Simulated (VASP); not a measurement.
Write the native input for VASP 6.6.1 that does the following.

```
Task                   : single point
Functional             : PBE
Potentials or basis    : VASP PAW PBE potentials, release 64 (Ta_pv, B, N)
Cutoff                 : 600 eV
k mesh                 : 4 × 4 × 4
Occupations            : gaussian, width 0.1 eV
Spin                   : collinear spin
Starting moments       : [1.0, 1.0, 1.0, 0.0, 0.0, 0.0] μB
Dipole correction      : no
Further INCAR settings : ALGO = Normal; EDIFF = 1e-06; NBANDS = 35
```

The structure of Ta3B2N lies in POSCAR:

```
Ta3B2N
1.0
    3.7995980100      0.0000000000      0.0000000000
    0.0000000000      3.7995980100      0.0000000000
    0.0000000000      0.0000000000      6.4126786900
Ta B N
3 2 1
Direct
    0.0000000000      0.0000000000      0.2270120100
    0.0000000000      0.0000000000      0.7729879900
    0.5000000000      0.5000000000      0.5000000000
    0.0000000000      0.0000000000      0.5000000000
    0.5000000000      0.5000000000      0.0000000000
    0.0000000000      0.0000000000      0.0000000000
```

The cell was generated, and may not be a known phase.

One way to write it, as run:

INCAR

```
PREC = Accurate ; ENCUT = 600
EDIFF = 1E-6 ; ISMEAR = 0
SIGMA = 0.1 ; LREAL = False
LASPH = True ; NELM = 200
ALGO = Normal ; ISIF = 2
LWAVE = False ; LCHARG = True
ISPIN = 2 ; MAGMOM = 1 1 1 0 0 0
LORBIT = 11 ; LMAXMIX = 4
GGA = PE ; LELF = True
LVHAR = True ; NBANDS = 35
GGA_COMPAT = False
```

KPOINTS

```
Automatic mesh
0
Gamma
  4 4 4
```

Potentials or basis: VASP PAW PBE potentials, release 64 (Ta_pv, B, N).

The run is started by

```sh
$ cat potpaw_PBE.64/Ta_pv/POTCAR potpaw_PBE.64/B/POTCAR potpaw_PBE.64/N/POTCAR > POTCAR
$ mpirun -np 1 vasp_std > vasp.out
```

It gave:

```yaml
Pressure: 61.1 GPa
Largest_force: 25.872 eV/Å
Band_gap_on_the_k_mesh: zero (filled and empty bands overlap)
Net_moment: 0.00 μB per cell
Valence_electrons_inside_the_program's_atomic_spheres: Ta 9.88, 8.50 (each value once); B 2.19, 1.40; N 4.39
```

Caveat: the k points lie up to 0.41 Å⁻¹ apart, too coarse for converged energies and pressures of a metal; atoms lie so close that the PAW spheres overlap strongly, which falsifies energies and pressures; spin-orbit coupling is left out, which moves the levels of the heavy elements; forces of over 1 eV/Å act on the atoms, so gaps and moduli don't describe the material at rest.

It took 4.1 min on 1 thread of Oxide Virtual Turin-like Processor, with other jobs on the host, peak memory 0.27 GiB.
